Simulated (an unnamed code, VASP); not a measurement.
# Br: VASP beside the unnamed code

The input INCAR:

```
PREC = Accurate ; ENCUT = 520
EDIFF = 1E-6 ; ISMEAR = 0
SIGMA = 0.15 ; LREAL = F
LASPH = T ; NELM = 80
ALGO = Normal ; ISIF = 2
LWAVE = F ; LCHARG = F
GGA = PE ; IVDW = 12
NBANDS = 10
```

KPOINTS

```
regular mesh
0
Gamma
  22 22 22
```

The input POSCAR:

```
Br
1.0
   -1.3742500000      1.3742500000      3.7237500000
    1.3742500000     -1.3742500000      3.7237500000
    1.3742500000      1.3742500000     -3.7237500000
Br
1
Direct
    0.0000000000      0.0000000000      0.0000000000
```

Input for the unnamed code:

```yaml
crystal:
  lattice:
    - [-1.37425, 1.37425, 3.72375]
    - [1.37425, -1.37425, 3.72375]
    - [1.37425, 1.37425, -3.72375]
  atoms:
    - { symbol: Br, position: [0.0, 0.0, 0.0] }
basis:
  ecutwfc: 420
kpoints:
  mp_grid: { grid: [22, 22, 22] }
hamiltonian:
  xc: pbe
  dispersion: d3bj
scf:
  occupations: { method: gaussian, width: 0.15 }
output:
  forces: true
  stress: true
  eigenvalues: true
```

Alike in both runs: task single point; functional PBE; dispersion D3(BJ); k mesh 22 × 22 × 22; occupations gaussian, width 0.15 eV; no spin polarisation.

|  | VASP | unnamed code |
| --- | --- | --- |
| version | VASP 6.6.1 | unnamed code |
| potentials or method | VASP PAW PBE potentials, release 64 (Br) | scalar-relativistic, plane waves, PAW |
| plane-wave cutoff (eV) | 520 | 420 |
| valence electrons in the cell | 7 | 7 |

```csv
,VASP,unnamed code,unnamed code less VASP
gap on the k mesh at the Fermi level (eV),none,none,-
pressure (GPa),4.1,4.0,-0.01
"traceless stress, the component that is largest in VASP (GPa)",-4.85,-4.83,+0.017
```

A gap of «none» marks a metal or a gap that the smearing closes.

Run times:

|  | VASP | unnamed code |
| --- | --- | --- |
| wall time | not given | 5.1 s |
| run on | 1 core | 1 thread |
| processor | Intel Xeon Platinum 8259CL (Skylake/Cascade Lake) | Intel Xeon 6975P-C (Granite Rapids) |
| launch command | `mpirun -np 1 vasp_std > vasp.out` | `dft run input.yaml --threads 1 --pin off --max-ram 2048MiB --backend cpu --events-out ev --progress --plain --runs-dir out` |

Each run was timed once on a host shared with other jobs, which can slow it. A run may also have computed things that aren't shown. The unnamed code was a development build. These times show the scale of the cost.
